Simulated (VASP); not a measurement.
Input of a VASP 6.6.1 run:

The input INCAR:

```
  PREC = Accurate
  ENCUT = 500
  EDIFF = 1E-6
  ISMEAR = -1
  SIGMA = 0.1
  LREAL = False
  LASPH = True
  NELM = 120
  ALGO = Normal
  ISIF = 2
  LWAVE = False
  LCHARG = True
  GGA = RP
  LELF = True
  LVHAR = True
  NBANDS = 19
  GGA_COMPAT = False
```

Contents of KPOINTS:

```
Automatic mesh
0
Gamma
  11 11 11
```

File POSCAR:

```
Ti
1.0
    0.0000000000      2.9498905412      2.9498905412
    2.9498905412      0.0000000000      2.9498905412
    2.9498905412      2.9498905412      0.0000000000
Ti
2
Direct
    0.1250000000      0.1250000000      0.1250000000
    0.8750000000      0.8750000000      0.8750000000
```

Potentials or basis: VASP PAW PBE potentials, release 64 (Ti_sv).

Run with:

```sh
$ cat potpaw_PBE.64/Ti_sv/POTCAR > POTCAR
$ mpirun -np 1 vasp_std > vasp.out
```

(1) Estimate the pressure.

(2) Predict the band gap on the k mesh.

## Answers

(1) -0.9 GPa.

(2) zero (bands 12 and 13 overlap by 0.18 eV).

Caveat: the PAW data sets were made with another functional, which shifts forces and pressure a little.

The RPBE single point behind this (2 atoms in its input) took 36 s of wall time on one MPI rank of Intel Xeon 8481C. The host was shared with other jobs, which can slow a run.
